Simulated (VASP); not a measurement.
# MgBe2SeS2 (P-4m2) in VASP: single point with PBE

Aim: the single point of MgBe2SeS2 with PBE.

Everything below comes from runs of VASP 6.6.1. Logs are shortened: lines on timing, memory, paths and dates and some standing lists are left out, and cuts for length are marked.

### Step 1. The cell of the first run

Symmetry: P-4m2, No. 115, tetragonal system. Conventional cell: a = 3.454 Å, b = 3.454 Å, c = 11.338 Å, α = 90.00°, β = 90.00°, γ = 90.00°. Within 3.2 Å of Mg (site symmetry -4m2) lie 4 Se at 2.44 Å. Within 2.7 Å of Be (site symmetry 2mm) lie 5 S at 2.04 to 2.49 Å. Within 3.2 Å of Se (site symmetry -4m2) lie 4 Mg at 2.44 Å. Within 2.7 Å of S (site symmetry 2mm) lie 5 Be at 2.04 to 2.49 Å.

### Step 2. Single point, PBE

The input, INCAR:

```
PREC = Accurate
ENCUT = 600
EDIFF = 1E-6
ISMEAR = 0
SIGMA = 0.02
LREAL = F
LASPH = T
NELM = 120
ALGO = Normal
ISIF = 2
LWAVE = F
LCHARG = F
GGA = PE
NBANDS = 21
GGA_COMPAT = F
```

The input, KPOINTS:

```
Automatic mesh
0
Gamma
  8 8 4
```

The input, POSCAR:

```
MgBe2SeS2
1.0
    3.4537298554      0.0000000000      0.0000000000
    0.0000000000      3.4537298554      0.0000000000
    0.0000000000      0.0000000000     11.3380368609
Mg Be Se S
1 2 1 2
Direct
    0.0000000000      0.0000000000      0.0000000000
    0.5000000000      0.0000000000      0.4304332779
    0.0000000000      0.5000000000      0.5695667221
    0.5000000000      0.5000000000      0.0000000000
    0.5000000000      0.0000000000      0.6102855865
    0.0000000000      0.5000000000      0.3897144135
```

Potentials or basis: VASP PAW PBE potentials, release 64 (Mg, Be, Se, S).

Started as:

```bash
> cat potpaw_PBE.64/Mg/POTCAR potpaw_PBE.64/Be/POTCAR potpaw_PBE.64/Se/POTCAR potpaw_PBE.64/S/POTCAR > POTCAR
> mpirun -np 1 vasp_std > vasp.out
```

OUTCAR:

```text
PREC = Accurate
   ENCUT = 600
   EDIFF = 1E-6
   ISMEAR = 0
   LREAL = F
   LASPH = T
   NELM = 120
   ISIF = 2
   GGA = PE

 ion  position               nearest neighbor table
   1  0.000  0.000  0.000-   4 2.44   4 2.44   4 2.44   4 2.44
   2  0.500  0.000  0.430-   5 2.04   6 2.49   6 2.49   6 2.49   6 2.49
   3  0.000  0.500  0.570-   6 2.04   5 2.49   5 2.49   5 2.49   5 2.49
   4  0.500  0.500  0.000-   1 2.44   1 2.44   1 2.44   1 2.44
   5  0.500  0.000  0.610-   2 2.04   3 2.49   3 2.49   3 2.49   3 2.49
   6  0.000  0.500  0.390-   3 2.04   2 2.49   2 2.49   2 2.49   2 2.49

  LATTYP: Found a simple tetragonal cell.
 ALAT       =     3.4537298554
 C/A-ratio  =     3.2828383619

  Lattice vectors:

 A1 = (   3.4537298554,   0.0000000000,   0.0000000000)
 A2 = (   0.0000000000,   3.4537298554,   0.0000000000)
 A3 = (   0.0000000000,   0.0000000000,  11.3380368609)

Analysis of symmetry for initial positions (statically):
=====================================================================
 Subroutine PRICEL returns:
 Original cell was already a primitive cell.

 Routine SETGRP: Setting up the symmetry group for a
 simple tetragonal supercell.

 Subroutine GETGRP returns: Found  8 space group operations
 (whereof  8 operations were pure point group operations)
 out of a pool of 16 trial point group operations.

The static configuration has the point symmetry D_2d.

Analysis of symmetry for dynamics (positions and initial velocities):
=====================================================================
 Subroutine PRICEL returns:
 Original cell was already a primitive cell.

 Routine SETGRP: Setting up the symmetry group for a
 simple tetragonal supercell.

 Subroutine GETGRP returns: Found  8 space group operations
 (whereof  8 operations were pure point group operations)
 out of a pool of 16 trial point group operations.

The dynamic configuration has the point symmetry D_2d.

 Subroutine INISYM returns: Found  8 space group operations
 (whereof  8 operations are pure point group operations),
 and found     1 'primitive' translations

----------------------------------------------------------------------------------------

                                     Primitive cell

  volume of cell :     135.2429

  direct lattice vectors                    reciprocal lattice vectors
     3.453729855  0.000000000  0.000000000     0.289542043  0.000000000  0.000000000
     0.000000000  3.453729855  0.000000000     0.000000000  0.289542043  0.000000000
     0.000000000  0.000000000 11.338036861     0.000000000  0.000000000  0.088198690

  length of vectors
     3.453729855  3.453729855 11.338036861     0.289542043  0.289542043  0.088198690

  position of ions in fractional coordinates (direct lattice)
     0.000000000  0.000000000  0.000000000
     0.500000000  0.000000000  0.430433278
     0.000000000  0.500000000  0.569566722
     0.500000000  0.500000000  0.000000000
     0.500000000  0.000000000  0.610285586
     0.000000000  0.500000000  0.389714414

  ion indices of the primitive-cell ions
   primitive index   ion index
                 1           1
                 2           2
                 3           3
                 4           4
                 5           5
                 6           6

----------------------------------------------------------------------------------------

 KPOINTS: Automatic mesh

Automatic generation of k-mesh.
 Grid dimensions read from file:
 generate k-points for:    8    8    4

 Generating k-lattice:

  Cartesian coordinates                     Fractional coordinates (reciprocal lattice)
     0.036192755  0.000000000  0.000000000     0.125000000  0.000000000  0.000000000
     0.000000000  0.036192755  0.000000000     0.000000000  0.125000000  0.000000000
     0.000000000  0.000000000  0.022049673     0.000000000  0.000000000  0.250000000

  Length of vectors
     0.036192755  0.036192755  0.022049673

  Shift w.r.t. Gamma in fractional coordinates (k-lattice)
     0.000000000  0.000000000  0.000000000

 Subroutine IBZKPT returns following result:
 ===========================================

 Found     45 irreducible k-points:

 Following reciprocal coordinates:
            Coordinates               Weight
  0.000000  0.000000  0.000000      1.000000
  0.125000  0.000000  0.000000      4.000000
  0.250000  0.000000  0.000000      4.000000
  0.375000  0.000000  0.000000      4.000000
  0.500000  0.000000  0.000000      2.000000
  0.125000  0.125000  0.000000      4.000000
[... 16 lines left out ...]
  0.375000  0.125000  0.250000     16.000000
  0.500000  0.125000  0.250000      8.000000
 [... further k-points ...]
   k-points           NKPTS =     45   k-points in BZ     NKDIM =     45   number of bands    NBANDS=     21
   number of dos      NEDOS =    301   number of ions     NIONS =      6
   total plane-waves  NPLWV =  75264
   dimension x,y,z NGX =    28 NGY =   28 NGZ =   96
   dimension x,y,z NGXF=    56 NGYF=   56 NGZF=  192
   ions per type =               1   2   1   2
   NGX,Y,Z   is equivalent  to a cutoff of  13.48, 13.48, 14.08 a.u.
   NGXF,Y,Z  is equivalent  to a cutoff of  26.96, 26.96, 28.15 a.u.
 SYSTEM =  unknown system
   PREC   = accura    normal or accurate (medium, high low for compatibility)
   ISTART =      0    job   : 0-new  1-cont  2-samecut
   ICHARG =      2    charge: 1-file 2-atom 10-const
   ISPIN  =      1    spin polarized calculation?
   LNONCOLLINEAR =      F non collinear calculations
   LSORBIT =      F    spin-orbit coupling
   LASPH  =      T    aspherical Exc in radial PAW
   ENCUT  =  600.0 eV  44.10 Ry    6.64 a.u.   6.90  6.90 22.64*2*pi/ulx,y,z
   NELM   =    120;   NELMIN=  2; NELMDL= -5     # of ELM steps
   EDIFF  = 0.1E-05   stopping-criterion for ELM
   LREAL  =      F    real-space projection
   EDIFFG = 0.1E-04   stopping-criterion for IOM
   NSW    =      0    number of steps for IOM
   IBRION =     -1    ionic relax: 0-MD 1-quasi-New 2-CG
   NFREE  =      0    steps in history (QN), initial steepest desc. (CG)
   ISIF   =      2    stress and relaxation
   ISYM   =      2    0-nonsym 1-usesym 2-fastsym
   POTIM  = 0.5000    time-step for ionic-motion
   TEBEG  =    0.0;   TEEND  =   0.0 temperature during run
   PSTRESS=    0.0 pullay stress
   NELECT =      24.0000    total number of electrons
   NUPDOWN=      -1.0000    fix difference up-down
   EMIN   =  10.00;   EMAX   =-10.00  energy-range for DOS
   EFERMI =   0.00;   METHOD = LEGACY
   ISMEAR =     0;   SIGMA  =   0.02  broadening in eV -4-tet -1-fermi 0-gaus
   EFERMI_NEDOS =   21; number of points for ismear=-14 and -15
   IALGO  =     38    algorithm
   IMIX   =      4    mixing-type and parameters
     AMIX     =   0.40;   BMIX     =  1.00
     AMIX_MAG =   1.60;   BMIX_MAG =  1.00
  volume/ion in A,a.u.               =      22.54       152.11
  Fermi-wavevector in a.u.,A,eV,Ry     =   0.919970  1.738491 11.515223  0.846345
  Thomas-Fermi vector in A             =   2.045223
   LORBIT       =      0    0 simple, 1 ext, 2 COOP (PROOUT), +10 PAW based schemes
   GGA     = PE    functional components
   LHFCALC =     F    Hartree Fock is set to
   AEXX    =    0.0000 exact exchange contribution
   IVDW    =     0    specifies the selected vdW correction
   LEPSILON=     F    determine dielectric tensor
   LRPA    =     F    only Hartree local field effects (RPA)
 non-spin polarized calculation
 Gauss-broadening in eV      SIGMA  =   0.02
  energy-cutoff  :      600.00
  volume of cell :      135.24
 maximum number of plane-waves:      4554
 NGX is ok and might be reduce to    28

 number of electron      24.0000002 magnetization

 Free energy of the ion-electron system (eV)
  ---------------------------------------------------
  ext. energy  EPLUGINS =         0.00000000
  ---------------------------------------------------
  free energy    TOTEN  =       -23.89654011 eV

  energy without entropy =      -23.89654011  energy(sigma->0) =      -23.89654011

 E-fermi :   2.2052     XC(G=0):  -7.9113

 val. band max:        2.0795502295   @ k =   0.5000   0.0000   0.0000
 cond. band min:       2.7840478617   @ k =   0.5000   0.5000   0.5000
 fundamental gap:      0.7044976322
 Fermi energy:         2.2051630537

 k-point     1 :       0.0000    0.0000    0.0000
  band No.  band energies     occupation
      1     -12.1609      2.00000
      2     -10.7767      2.00000
      3     -10.6693      2.00000
      4      -3.0586      2.00000
      5      -0.9547      2.00000
      6      -0.9547      2.00000
[... 13 lines left out ...]
     20       9.2013      0.00000
     21       9.2067      0.00000

 k-point     2 :       0.1250    0.0000    0.0000
  band No.  band energies     occupation
      1     -12.0472      2.00000
      2     -10.6634      2.00000
      3     -10.6234      2.00000
      4      -2.9631      2.00000
      5      -1.9470      2.00000
      6      -0.8109      2.00000
[... 13 lines left out ...]
     20       8.8988      0.00000
     21       9.0298      0.00000

 k-point     3 :       0.2500    0.0000    0.0000
  band No.  band energies     occupation
      1     -11.7266      2.00000
      2     -10.5375      2.00000
      3     -10.3616      2.00000
      4      -3.1289      2.00000
      5      -2.8196      2.00000
      6      -1.2610      2.00000
[... 13 lines left out ...]
     20       8.0658      0.00000
     21       8.4107      0.00000
[... 457 lines left out ...]
 k-point    23 :       0.3750    0.1250    0.2500
  band No.  band energies     occupation
      1     -11.1652      2.00000
      2     -10.4836      2.00000
      3      -9.9086      2.00000
      4      -3.7610      2.00000
      5      -3.2203      2.00000
      6      -2.3941      2.00000
[... 13 lines left out ...]
     20       8.3407      0.00000
     21       8.9375      0.00000

 k-point    24 :       0.5000    0.1250    0.2500
  band No.  band energies     occupation
      1     -10.7281      2.00000
      2     -10.7268      2.00000
      3      -9.7432      2.00000
      4      -3.8103      2.00000
      5      -3.8022      2.00000
      6      -2.8868      2.00000
[... 13 lines left out ...]
     20       8.2390      0.00000
     21       9.0578      0.00000

 [... further k-points ...]
[... 5 lines left out ...]
  --------------------------------------------------------------------------------------
  -------------------------------------------------------------------------------------
  Total       -0.0067332     -0.0067332      0.0199112      0.0000000      0.0000000      0.0000000
  in kB       -0.0797663     -0.0797663      0.2358815      0.0000000      0.0000000      0.0000000
  external PRESSURE =       0.0254496 kB  Pullay stress =       0.0000000 kB

 VOLUME and BASIS-vectors are now :
 -----------------------------------------------------------------------------
  energy-cutoff  :      600.00
  volume of cell :      135.24
      direct lattice vectors                 reciprocal lattice vectors
     3.453729855  0.000000000  0.000000000     0.289542043  0.000000000  0.000000000
     0.000000000  3.453729855  0.000000000     0.000000000  0.289542043  0.000000000
     0.000000000  0.000000000 11.338036861     0.000000000  0.000000000  0.088198690

 POSITION                                       TOTAL-FORCE (eV/Angst)
 -----------------------------------------------------------------------------------
      0.00000      0.00000      0.00000         0.000000      0.000000      0.000000
      1.72686      0.00000      4.88027         0.000000      0.000000      0.006191
      0.00000      1.72686      6.45777         0.000000      0.000000     -0.006191
      1.72686      1.72686      0.00000         0.000000     -0.000000      0.000000
      1.72686      0.00000      6.91944         0.000000      0.000000      0.011682
      0.00000      1.72686      4.41860        -0.000000      0.000000     -0.011682
 -----------------------------------------------------------------------------------
    total drift:                               -0.000000      0.000000     -0.000000

  FREE ENERGIE OF THE ION-ELECTRON SYSTEM (eV)
  ---------------------------------------------------
  free  energy   TOTEN  =       -23.8965401088 eV

  energy  without entropy=      -23.8965401088  energy(sigma->0) =      -23.89654011
```

Wall time 3.2 min (1 thread of Intel Xeon (Emerald Rapids), shared host); peak memory 0.38 GiB.

Results:

```yaml
Free_energy: -23.8965 eV
Pressure: 0.0 GPa
Largest_force: 0.012 eV/Å
Band_gap_on_the_k_mesh: 0.70 eV (least direct gap 0.90 eV)
```

Forces on the atoms (eV/Å):
```
Mg   0.000  0.000  0.000
Be   0.000  0.000  0.006
Be   0.000  0.000 -0.006
Se   0.000  0.000  0.000
S    0.000  0.000  0.012
S    0.000  0.000 -0.012
```

Caveat: semilocal functionals underestimate gaps, and a narrow one can read as zero. A k mesh can miss the band edges.
